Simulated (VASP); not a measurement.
Here is a VASP 6.6.1 calculation.

File INCAR:

```
SYSTEM = GeBP2
ALGO     = Normal         ! electronic algorithm
EDIFF    = 1E-7           ! SCF threshold, eV
ENCUT    = 520            ! plane-wave cutoff, eV
GGA      = PE             ! functional
ISIF     = 2              ! what is computed and relaxed
ISMEAR   = 0              ! smearing method
LASPH    = .TRUE.         ! aspherical terms in the spheres
LCHARG   = .FALSE.        ! write CHGCAR
LREAL    = .FALSE.        ! projectors in reciprocal space
LWAVE    = .FALSE.        ! write WAVECAR
NBANDS   = 37             ! bands
NELM     = 100            ! most SCF steps
PREC     = Accurate       ! precision mode
SIGMA    = 0.1            ! smearing width, eV
```

Contents of KPOINTS:

```
k-points
0
G
  12 12 4
  0 0 0
```

File POSCAR:

```
GeBP2
1.0
    3.1929429314      0.0000000000      0.0000000000
   -1.5964714657      2.7651696914      0.0000000000
    0.0000000000      0.0000000000     12.2313945903
Ge B P
2 2 4
Direct
    0.3333333333      0.6666666667      0.7500000000
    0.6666666667      0.3333333333      0.2500000000
    0.0000000000      0.0000000000      0.5000000000
    0.0000000000      0.0000000000      0.0000000000
    0.3333333333      0.6666666667      0.4056821363
    0.6666666667      0.3333333333      0.9056821363
    0.6666666667      0.3333333333      0.5943178637
    0.3333333333      0.6666666667      0.0943178637
```

Potentials or basis: VASP PAW PBE potentials, release 64 (Ge_d, B, P).

The run is started by

```sh
$ cat potpaw_PBE.64/Ge_d/POTCAR potpaw_PBE.64/B/POTCAR potpaw_PBE.64/P/POTCAR > POTCAR
$ mpirun -np 1 vasp_std > vasp.out
```

Q: Estimate the largest force.

A: 0.014 eV/Å.

Q: Estimate the pressure.

A: -0.1 GPa.

Forces on the atoms (eV/Å):
```
Ge   0.000  0.000  0.000
Ge   0.000  0.000  0.000
B    0.000  0.000  0.000
B    0.000  0.000  0.000
P    0.000  0.000  0.014
P    0.000  0.000  0.014
P    0.000  0.000 -0.014
P    0.000  0.000 -0.014
```

The PBE single point behind this (8 atoms in its input) took 6.1 min of wall time on one MPI rank of Intel Xeon Platinum 8375C (Ice Lake). The host was shared with other jobs, which can slow a run.
